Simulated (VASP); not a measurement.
Write the native input for VASP 6.6.1 that does the following.

```yaml
Task: single point
Functional: PBEsol
Potentials_or_basis: VASP PAW PBE potentials, release 64 (In_d, Sb)
Cutoff: 520 eV
k_mesh: 10 × 10 × 10
Occupations: fermi-dirac, width 0.01 eV
Spin: no spin polarisation
Dipole_correction: no
Further_INCAR_settings: ALGO = Fast; EDIFF = 1e-06; NBANDS = 30
```

The structure of In3Sb lies in POSCAR:

```
In3Sb
1.0
    4.8369620000      0.0000000000      0.0000000000
    0.0000000000      4.8369620000      0.0000000000
    0.0000000000      0.0000000000      4.8369620000
In Sb
3 1
Direct
    0.5000000000      0.5000000000      0.0000000000
    0.5000000000      0.0000000000      0.5000000000
    0.0000000000      0.5000000000      0.5000000000
    0.0000000000      0.0000000000      0.0000000000
```

These files were run (other wordings do the same):

INCAR

```
SYSTEM = In3Sb
PREC = Accurate ; ENCUT = 520
EDIFF = 1E-6 ; ISMEAR = -1
SIGMA = 0.01 ; LREAL = .False.
LASPH = .True. ; NELM = 80
ALGO = Fast ; ISIF = 2
LWAVE = .False. ; LCHARG = .True.
GGA = PS ; LELF = .True.
LVHAR = .True. ; NBANDS = 30
```

KPOINTS

```
regular mesh
0
Gamma
  10 10 10
  0 0 0
```

Potentials or basis: VASP PAW PBE potentials, release 64 (In_d, Sb).

Command:

```console
$ cat potpaw_PBE.64/In_d/POTCAR potpaw_PBE.64/Sb/POTCAR > POTCAR
$ mpirun -np 1 vasp_std > vasp.out
```

It gave:

| Item | Value |
| --- | --- |
| Pressure | -2.7 GPa |
| Band gap on the k mesh | zero (bands 22 and 23 overlap by 3.54 eV) |

Caveat: the PAW data sets were made with another functional, which shifts forces and pressure a little; spin-orbit coupling is left out, which moves the levels of the heavy elements.

Run time: 59 s on 1 thread of Intel(R) Xeon(R) 6975P-C (Granite Rapids), with other jobs on the host, peak memory 0.31 GiB.
